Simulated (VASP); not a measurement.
# Sb (Im-3m) in VASP: settings compared

Sb is run at these levels: PBEsol, LDA, PBE; tasks: single point, relaxation of cell and atoms.

Program: VASP 6.6.1. These are calculated values, not measurements. Logs are shortened: lines on timing, memory, paths and dates and some standing lists are left out, and cuts for length are marked.

### 1 The cell of the first run

The structure is cubic, space group Im-3m (No. 229). The conventional cell has a = 3.791 Å, b = 3.791 Å, c = 3.791 Å, α = 90.00°, β = 90.00°, γ = 90.00°. Sb (site symmetry m-3m) has 14 Sb at 3.28 to 3.79 Å within 4.3 Å.

This isn't the form of Sb at room conditions, which is rhombohedral.

### 2 Single point, PBEsol

INCAR

```
  PREC = Accurate
  ENCUT = 500
  EDIFF = 1E-6
  ISMEAR = -1
  SIGMA = 0.05
  LREAL = False
  LASPH = True
  NELM = 120
  ALGO = Normal
  ISIF = 2
  LWAVE = False
  LCHARG = False
  GGA = PS
  NBANDS = 8
  GGA_COMPAT = False
```

KPOINTS

```
regular mesh
0
Gamma
  17 17 17
```

POSCAR

```
Sb
1.0
   -1.8954189718      1.8954189718      1.8954189718
    1.8954189718     -1.8954189718      1.8954189718
    1.8954189718      1.8954189718     -1.8954189718
Sb
1
Direct
    0.0000000000      0.0000000000      0.0000000000
```

Potentials or basis: VASP PAW PBE potentials, release 64 (Sb).

Started as:

```console
$ cat potpaw_PBE.64/Sb/POTCAR > POTCAR
$ mpirun -np 1 vasp_std > vasp.out
```

OUTCAR:

```text
PREC = Accurate
   ENCUT = 500
   EDIFF = 1E-6
   ISMEAR = -1
   LREAL = False
   LASPH = True
   NELM = 120
   ISIF = 2
   GGA = PS

 ion  position               nearest neighbor table
   1  0.000  0.000  0.000-

  LATTYP: Found a body centered cubic cell.
 ALAT       =     3.7908379436

  Lattice vectors:

 A1 = (  -1.8954189718,   1.8954189718,   1.8954189718)
 A2 = (   1.8954189718,  -1.8954189718,   1.8954189718)
 A3 = (   1.8954189718,   1.8954189718,  -1.8954189718)

Analysis of symmetry for initial positions (statically):
=====================================================================
 Subroutine PRICEL returns:
 Original cell was already a primitive cell.

 Routine SETGRP: Setting up the symmetry group for a
 body centered cubic supercell.

 Subroutine GETGRP returns: Found 48 space group operations
 (whereof 48 operations were pure point group operations)
 out of a pool of 48 trial point group operations.

The static configuration has the point symmetry O_h .

Analysis of symmetry for dynamics (positions and initial velocities):
=====================================================================
 Subroutine PRICEL returns:
 Original cell was already a primitive cell.

 Routine SETGRP: Setting up the symmetry group for a
 body centered cubic supercell.

 Subroutine GETGRP returns: Found 48 space group operations
 (whereof 48 operations were pure point group operations)
 out of a pool of 48 trial point group operations.

The dynamic configuration has the point symmetry O_h .

 Subroutine INISYM returns: Found 48 space group operations
 (whereof 48 operations are pure point group operations),
 and found     1 'primitive' translations

----------------------------------------------------------------------------------------

                                     Primitive cell

  volume of cell :      27.2380

  direct lattice vectors                    reciprocal lattice vectors
    -1.895418972  1.895418972  1.895418972     0.000000000  0.263793920  0.263793920
     1.895418972 -1.895418972  1.895418972     0.263793920  0.000000000  0.263793920
     1.895418972  1.895418972 -1.895418972     0.263793920  0.263793920  0.000000000

  length of vectors
     3.282961961  3.282961961  3.282961961     0.373060939  0.373060939  0.373060939
[... 71 lines left out ...]
   ISTART =      0    job   : 0-new  1-cont  2-samecut
   ICHARG =      2    charge: 1-file 2-atom 10-const
   ISPIN  =      1    spin polarized calculation?
   LNONCOLLINEAR =      F non collinear calculations
   LSORBIT =      F    spin-orbit coupling
   LASPH  =      T    aspherical Exc in radial PAW
   ENCUT  =  500.0 eV  36.75 Ry    6.06 a.u.   5.99  5.99  5.99*2*pi/ulx,y,z
   NELM   =    120;   NELMIN=  2; NELMDL= -5     # of ELM steps
   EDIFF  = 0.1E-05   stopping-criterion for ELM
   LREAL  =      F    real-space projection
   EDIFFG = 0.1E-04   stopping-criterion for IOM
   NSW    =      0    number of steps for IOM
   IBRION =     -1    ionic relax: 0-MD 1-quasi-New 2-CG
   NFREE  =      0    steps in history (QN), initial steepest desc. (CG)
   ISIF   =      2    stress and relaxation
   ISYM   =      2    0-nonsym 1-usesym 2-fastsym
   POTIM  = 0.5000    time-step for ionic-motion
   TEBEG  =    0.0;   TEEND  =   0.0 temperature during run
   PSTRESS=    0.0 pullay stress
   NELECT =       5.0000    total number of electrons
   NUPDOWN=      -1.0000    fix difference up-down
   EMIN   =  10.00;   EMAX   =-10.00  energy-range for DOS
   EFERMI =   0.00;   METHOD = LEGACY
   ISMEAR =    -1;   SIGMA  =   0.05  broadening in eV -4-tet -1-fermi 0-gaus
   EFERMI_NEDOS =   21; number of points for ismear=-14 and -15
   IALGO  =     38    algorithm
   IMIX   =      4    mixing-type and parameters
     AMIX     =   0.40;   BMIX     =  1.00
     AMIX_MAG =   1.60;   BMIX_MAG =  1.00
  volume/ion in A,a.u.               =      27.24       183.81
  Fermi-wavevector in a.u.,A,eV,Ry     =   0.930407  1.758214 11.777980  0.865657
  Thomas-Fermi vector in A             =   2.056792
   LORBIT       =      0    0 simple, 1 ext, 2 COOP (PROOUT), +10 PAW based schemes
   GGA     = PS    functional components
   LHFCALC =     F    Hartree Fock is set to
   AEXX    =    0.0000 exact exchange contribution
   IVDW    =     0    specifies the selected vdW correction
   LEPSILON=     F    determine dielectric tensor
   LRPA    =     F    only Hartree local field effects (RPA)
 non-spin polarized calculation
  energy-cutoff  :      500.00
  volume of cell :       27.24
 maximum number of plane-waves:       708
   NGX = 11   NGY = 11   NGZ = 11

 number of electron       5.0000000 magnetization

 Free energy of the ion-electron system (eV)
  ---------------------------------------------------
  ext. energy  EPLUGINS =         0.00000000
  ---------------------------------------------------
  free energy    TOTEN  =        -4.37201170 eV

  energy without entropy =       -4.36498315  energy(sigma->0) =       -4.36849742

 E-fermi :   8.1666     XC(G=0): -10.2815

 val. band max:        8.1615528858   @ k =   0.2353   0.1176   0.1176
 cond. band min:       8.1774429301   @ k =  -0.4706  -0.4706   0.1176
 fundamental gap:      0.0158900443
 Fermi energy:         8.1666217375

 k-point     1 :       0.0000    0.0000    0.0000
  band No.  band energies     occupation
      1      -4.6132      2.00000
      2      13.5467      0.00000
      3      13.5467      0.00000
      4      13.5467      0.00000
      5      18.7047      0.00000
      6      18.7047      0.00000
      7      18.7047      0.00000
      8      19.9390      0.00000
[... 243 lines left out ...]
 k-point    24 :       0.1765    0.1765    0.0000
  band No.  band energies     occupation
      1      -2.7202      2.00000
      2       7.0059      2.00000
      3       9.1181      0.00000
      4      11.6359      0.00000
      5      16.3559      0.00000
      6      17.2160      0.00000
      7      19.7403      0.00000
      8      20.8206      0.00000

 [... further k-points ...]
[... 5 lines left out ...]
  --------------------------------------------------------------------------------------
  -------------------------------------------------------------------------------------
  Total       -0.5044468     -0.5044468     -0.5044468      0.0000000      0.0000000      0.0000000
  in kB      -29.6722377    -29.6722377    -29.6722377      0.0000000      0.0000000      0.0000000
  external PRESSURE =     -29.6722377 kB  Pullay stress =       0.0000000 kB

 VOLUME and BASIS-vectors are now :
 -----------------------------------------------------------------------------
  energy-cutoff  :      500.00
  volume of cell :       27.24
      direct lattice vectors                 reciprocal lattice vectors
    -1.895418972  1.895418972  1.895418972     0.000000000  0.263793920  0.263793920
     1.895418972 -1.895418972  1.895418972     0.263793920  0.000000000  0.263793920
     1.895418972  1.895418972 -1.895418972     0.263793920  0.263793920  0.000000000

 POSITION                                       TOTAL-FORCE (eV/Angst)
 -----------------------------------------------------------------------------------
      0.00000      0.00000      0.00000         0.000000     -0.000000      0.000000
 -----------------------------------------------------------------------------------
    total drift:                                0.000000     -0.000000      0.000000

  FREE ENERGIE OF THE ION-ELECTRON SYSTEM (eV)
  ---------------------------------------------------
  free  energy   TOTEN  =        -4.3720116952 eV

  energy  without entropy=       -4.3649831543  energy(sigma->0) =       -4.36849742
```

OSZICAR:

```text
N       E                     dE             d eps       ncg     rms          rms(c)
DAV:   1     0.421129384603E+01    0.42113E+01   -0.16072E+03  2688   0.397E+02
DAV:   2    -0.428514884871E+01   -0.84964E+01   -0.81569E+01  3640   0.510E+01
DAV:   3    -0.437802346577E+01   -0.92875E-01   -0.92739E-01  3280   0.601E+00
DAV:   4    -0.437829887734E+01   -0.27541E-03   -0.27541E-03  3976   0.397E-01
DAV:   5    -0.437829951567E+01   -0.63833E-06   -0.63841E-06  3472   0.132E-02    0.164E+00
DAV:   6    -0.437418083192E+01    0.41187E-02   -0.23728E-03  3248   0.229E-01    0.932E-01
DAV:   7    -0.437200992697E+01    0.21709E-02   -0.47423E-03  3200   0.322E-01    0.510E-02
DAV:   8    -0.437201167581E+01   -0.17488E-05   -0.56433E-05  3288   0.587E-02    0.556E-03
DAV:   9    -0.437201169515E+01   -0.19342E-07   -0.44410E-07  3920   0.536E-03
   1 F= -.43720117E+01 E0= -.43684974E+01  d E =-.702854E-02
```

It took 16 s on 1 thread of Intel Xeon 8481C, shared host; peak memory 0.16 GiB.

What came out:

* Free energy: -4.3720 eV
* Pressure: -3.0 GPa
* Band gap on the k mesh: zero (an odd number of electrons rules out a gap without spin polarisation)

Caveat: the PAW data sets were made with another functional, which shifts forces and pressure a little; spin-orbit coupling is left out, which moves the levels of the heavy elements; an odd number of electrons without spin polarisation forces a metal; a magnetic or distorted state may lie lower.

### 3 Single point, LDA

INCAR

```
PREC     = Accurate       # precision mode
ENCUT    = 500            # plane-wave cutoff, eV
EDIFF    = 1E-6           # SCF threshold, eV
ISMEAR   = -1             # smearing method
SIGMA    = 0.05           # smearing width, eV
LREAL    = F              # projectors in reciprocal space
LASPH    = T              # aspherical terms in the spheres
NELM     = 120            # most SCF steps
ALGO     = Normal         # electronic algorithm
ISIF     = 2              # what is computed and relaxed
LWAVE    = F              # write WAVECAR
LCHARG   = T              # write CHGCAR
GGA      = CA             # functional
LELF     = T              # ELF
LVHAR    = T            
NBANDS   = 8              # bands
GGA_COMPAT= F
```

KPOINTS

```
Automatic mesh
0
Gamma
  17 17 17
```

POSCAR is that of step 2.

Potentials or basis: VASP PAW LDA potentials, release 64 (Sb).

Started as:

```console
$ cat potpaw_LDA.64/Sb/POTCAR > POTCAR
$ mpirun -np 1 vasp_std > vasp.out
```

Run time: 11 s. Hardware: 1 thread of Intel Xeon 8481C, shared host; peak memory 0.15 GiB.

Results (log left out):

```
Free energy            : -4.6012 eV
Pressure               : -4.0 GPa
Band gap on the k mesh : zero (an odd number of electrons rules out a gap without spin polarisation)
```

Levels at points of the mesh, in eV from the Fermi level:
```tsv
k point	band 1	band 2	band 3	band 4	band 5	band 6
(0.00, 0.00, 0.00)	-12.77	5.29	5.29	5.29	10.26	10.26
```

Caveat: the cell stands under tension; spin-orbit coupling is left out, which moves the levels of the heavy elements; an odd number of electrons without spin polarisation forces a metal; a magnetic or distorted state may lie lower.

### 4 Relaxation of cell and atoms, PBE

This run uses another cell than the first one, of 18.71 Å³/atom.

INCAR

```
PREC = Accurate ; ENCUT = 500
EDIFF = 1E-7 ; ISMEAR = -1
SIGMA = 0.05 ; LREAL = F
LASPH = T ; NELM = 120
ALGO = Normal ; ISIF = 3
LWAVE = F ; LCHARG = F
GGA = PE ; IBRION = 2
NSW = 100 ; EDIFFG = -0.005
GGA_COMPAT = F ; NELMIN = 4
```

KPOINTS

```
regular mesh
0
Gamma
  17 17 17
```

POSCAR

```
Sb
1.0
   -1.6722553884      1.6722553884      1.6722553884
    1.6722553884     -1.6722553884      1.6722553884
    1.6722553884      1.6722553884     -1.6722553884
Sb
1
Direct
    0.0000000000      0.0000000000      0.0000000000
```

Potentials or basis: VASP PAW PBE potentials, release 64 (Sb).

Started as:

```console
$ cat potpaw_PBE.64/Sb/POTCAR > POTCAR
$ mpirun -np 1 vasp_std > vasp.out
```

Run time: 56 s. Hardware: 1 thread of Intel Xeon 8481C, shared host; peak memory 0.16 GiB.

Results (log left out):

* Free energy: -3.9057 eV
* Relaxed volume: 27.19 Å³/atom
* Relaxed cell: a = 3.281 Å, b = 3.281 Å, c = 3.281 Å, α = 109.47°, β = 109.47°, γ = 109.47°
* Space group after relaxing (to 0.1 Å): Im-3m (No. 229)
* Energy gained by relaxing: 991.6 meV/atom
* Ionic steps: 5
* Pressure after relaxing: 0.0 GPa
* Band gap on the k mesh: zero (an odd number of electrons rules out a gap without spin polarisation)

The path:
```tsv
step	energy change (eV)	largest force (eV/Å)	pressure (GPa)	volume (Å³)
1	0.0000	0.0000	53.73	18.71
2	-0.3658	0.0000	-9.60	41.35
3	-0.9899	0.0000	-1.06	27.70
4	-0.9913	0.0000	-0.47	27.41
5	-0.9916	0.0000	0.01	27.19
```

Final structure:
```yaml
crystal:
  lattice:
    - [-1.89430, 1.89430, 1.89430]
    - [1.89430, -1.89430, 1.89430]
    - [1.89430, 1.89430, -1.89430]
  atoms:
    - { symbol: Sb, position: [0.00000, 0.00000, 0.00000] }
```

Levels at points of the mesh, in eV from the Fermi level:
| k point | band 1 | band 2 | band 3 | band 4 | band 5 | band 6 |
| --- | --- | --- | --- | --- | --- | --- |
| (0.00, 0.00, 0.00) | -12.79 | 5.39 | 5.39 | 5.39 | 10.49 | 10.49 |

Caveat: the volume moved by over 15 % at a fixed basis, so the end points are rough; spin-orbit coupling is left out, which moves the levels of the heavy elements; an odd number of electrons without spin polarisation forces a metal; a magnetic or distorted state may lie lower.

### 5 The runs side by side

| task | level | potentials or basis | cell | gap on the mesh (eV) | pressure (GPa) |
| --- | --- | --- | --- | --- | --- |
| single point | PBEsol | VASP PAW PBE potentials, release 64 (Sb) | a = 3.283 Å, angles 109.5°, 1 atom | none | -3.0 |
| single point | LDA | VASP PAW LDA potentials, release 64 (Sb) | a = 3.283 Å, angles 109.5°, 1 atom | none | -4.0 |
| relaxation of cell and atoms | PBE | VASP PAW PBE potentials, release 64 (Sb) | relaxed from a = 2.896 Å, angles 109.5°, 1 atom | none | 0.0 |

Alike in all rows: no spin polarisation; k mesh 17 × 17 × 17; cutoff (eV) 500; smearing fermi-dirac 0.05 eV.

Caveats: spin-orbit coupling is left out, which moves the levels of the heavy elements; an odd number of electrons without spin polarisation forces a metal; a magnetic or distorted state may lie lower; the PAW data sets were made with another functional, which shifts forces and pressure a little (at least some runs); the cell stands under tension (at least some runs); the volume moved by over 15 % at a fixed basis, so the end points are rough (at least some runs).

Absolute energies hang on the potentials; compare differences alone.

The gap in the log of VASP goes by the Fermi energy; the results here count the filled bands.